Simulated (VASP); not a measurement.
A run of VASP 6.6.1 is set up as follows.

Contents of INCAR:

```
SYSTEM = HgP
ALGO = Normal
EDIFF = 1E-6
EDIFFG = -0.01
ENCUT = 600
GGA = PS
IBRION = 2
ISIF = 4
ISMEAR = 0
LASPH = .True.
LCHARG = .False.
LREAL = .False.
LWAVE = .False.
NELM = 60
NSW = 60
PREC = Accurate
SIGMA = 0.05
```

The input KPOINTS:

```
k-points
0
Gamma
  10 10 6
  0 0 0
```

The input POSCAR:

```
HgP
1.0
    3.7306319014      0.0000000000      0.0000000000
   -1.8653159507      3.2308219988      0.0000000000
    0.0000000000      0.0000000000      6.9216447950
Hg P
2 2
Direct
    0.0000000000      0.0000000000      0.0000000000
    0.0000000000      0.0000000000      0.5000000000
    0.3333333333      0.6666666667      0.2500000000
    0.6666666667      0.3333333333      0.7500000000
```

Potentials or basis: VASP PAW PBE potentials, release 64 (Hg, P).

Run with:

```bash
$ cat potpaw_PBE.64/Hg/POTCAR potpaw_PBE.64/P/POTCAR > POTCAR
$ mpirun -np 1 vasp_std > vasp.out
```

Estimate the band gap on the k mesh.

zero (bands 17 and 18 overlap by 2.59 eV).

Step by step:
```tsv
step	energy change (eV)	largest force (eV/Å)	pressure (GPa)	volume (Å³)
1	0.0000	0.0000	-2.50	83.43
2	-0.0001	0.0000	-2.48	83.43
3	-0.0004	0.0000	-2.44	83.43
```

Caveat: the PAW data sets were made with another functional, which shifts forces and pressure a little; spin-orbit coupling is left out, which moves the levels of the heavy elements.

Cost: the PBEsol cell relaxation behind this (4 atoms in its input) took 1.9 min on one MPI rank of Intel Xeon Platinum 8488C (Sapphire Rapids). The host was shared with other jobs.
